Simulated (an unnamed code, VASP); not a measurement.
# VCrC2 in VASP and in the unnamed code

INCAR

```
  PREC = Accurate
  ENCUT = 520
  EDIFF = 1E-6
  ISMEAR = -1
  SIGMA = 0.05
  LREAL = F
  LASPH = T
  NELM = 150
  ALGO = Normal
  ISIF = 2
  LWAVE = F
  LCHARG = F
  ISPIN = 2
  MAGMOM = 3 2 0 0
  LORBIT = 11
  LMAXMIX = 4
  GGA = PS
  NBANDS = 28
```

Contents of KPOINTS:

```
Automatic mesh
0
Gamma
  11 11 11
```

The input POSCAR:

```
VCrC2
1.0
    1.4703053843      0.8488812094      4.7707728958
   -1.4703053843      0.8488812094      4.7707728958
    0.0000000000     -1.6977624188      4.7707728958
Cr V C
1 1 2
Direct
    0.5000000000      0.5000000000      0.5000000000
    0.0000000000      0.0000000000      0.0000000000
    0.2487590000      0.2487590000      0.2487590000
    0.7512410000      0.7512410000      0.7512410000
```

The input input.yaml:

```yaml
crystal:
  lattice:
    - [1.4703053843, 0.8488812094, 4.7707728958]
    - [-1.4703053843, 0.8488812094, 4.7707728958]
    - [0.0, -1.6977624188, 4.7707728958]
  atoms:
    - { symbol: Cr, position: [0.5, 0.5, 0.5], spin: 3.0 }
    - { symbol: V, position: [0.0, 0.0, 0.0], spin: 2.0 }
    - { symbol: C, position: [0.248759, 0.248759, 0.248759] }
    - { symbol: C, position: [0.751241, 0.751241, 0.751241] }
kpoints:
  mp_grid: { grid: [11, 11, 11] }
scf:
  occupations: { method: fermi_dirac, width: 0.05 }
hamiltonian:
  xc: pbesol
  pseudopotentials: { kind: all_electron, lapw: { basis_error: 0.001 } }
magnetization:
  spin_polarized: true
output:
  forces: true
  stress: true
  eigenvalues: true
```

Change from the starting cell: volume scaled by 1.02.

Alike in both runs: task single point; functional PBEsol; k mesh 11 × 11 × 11; occupations fermi-dirac, width 0.05 eV; collinear spin.

```csv
,VASP,unnamed code
version,VASP 6.6.1,unnamed code
potentials or method,"VASP PAW PBE potentials, release 64 (Cr_pv, V_sv, C), cutoff 520 eV","all-electron LAPW, scalar-relativistic"
```

|  | VASP | unnamed code | unnamed code less VASP |
| --- | --- | --- | --- |
| gap on the k mesh at the Fermi level (eV) | none | none | - |
| pressure (GPa) | -17.0 | -14.8 | +2.12 |
| traceless stress, the component that is largest in VASP (GPa) | -0.13 | -1.82 | -1.686 |
| rms of the force components (eV/Å) | 0.000 | 0.017 | +0.0161 |
| net moment per atom (μB) | 0.03 | 0.26 | +0.226 |
| size of the moment on the site where the two differ most (μB) | 0.13 | 1.06 | +0.935 |

The net moments are unlike, so the other rows may belong to different states. VASP's potentials were made for PBE, not for PBEsol. Site moments also hang on the region over which each program counts them. Atom by atom the forces differ by 0.016 eV/Å (rms over components). A gap of «none» marks a metal or a gap that the smearing closes. The unnamed code ran all-electron here, and VASP with PAW potentials.

How long it took:

- unnamed code: 44 s of wall time on 4 threads of an AMD EPYC 9R45 (Zen 5), started by `dft run input.yaml --threads 4 --pin off --max-ram 12288MiB --backend cpu --events-out ev --progress --plain --runs-dir out`.

Each time is that of a single run on a shared host, so it is rough. A run may also have computed things that aren't shown. The unnamed code was a development build.
